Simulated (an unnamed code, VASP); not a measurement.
## BAs: VASP beside the unnamed code

```
CELL_PARAMETERS angstrom
0.00000 2.39192 2.48759
2.39192 0.00000 2.48759
2.39192 2.39192 0.00000
ATOMIC_POSITIONS crystal
B 0.00000 0.00000 0.00000
As 0.75000 0.75000 0.75000
```

Change from the starting cell: strain +0.000 along x and y, +0.040 along z, atoms carried along.

Alike in both runs: task single point; functional r2SCAN; k mesh 10 × 10 × 10; occupations gaussian, width 0.05 eV; no spin polarisation.

|  | VASP | unnamed code |
| --- | --- | --- |
| version | VASP 6.6.1 | unnamed code |
| potentials or method | VASP PAW PBE potentials, release 64 (B, As) | scalar-relativistic, plane waves, PAW |
| plane-wave cutoff (eV) | 520 | 500 |
| valence electrons in the cell | 8 | 18 |

```tsv
	VASP	unnamed code	unnamed code less VASP
gap on the k mesh at the Fermi level (eV)	1.11	1.11	-0.001
least direct gap on the mesh (eV)	3.18	3.18	-0.004
pressure (GPa)	-4.9	-5.1	-0.16
traceless stress, the component that is largest in VASP (GPa)	-5.91	-5.91	-0.005
```

VASP's potentials were made for PBE, not for r2SCAN. VASP's potentials hold 8 valence electrons a cell and the unnamed code's 18, so a difference there can come from the potentials and not from the codes.

Run times:

|  | VASP | unnamed code |
| --- | --- | --- |
| wall time | not given | 6.9 s |
| run on | 1 core | 2 threads |
| processor | AMD EPYC 7R13 (Zen 3) | Intel Xeon Platinum 8259CL (Skylake/Cascade Lake) |
| launch command | `mpirun -np 1 vasp_std > vasp.out` | `dft run input.yaml --threads 2 --pin off --max-ram 5120MiB --backend cpu --events-out ev --progress --plain --runs-dir out` |

Each run was timed once on a host shared with other jobs, which can slow it. A time includes anything else that the run computed. The unnamed code was a development build. These times show the scale of the cost.
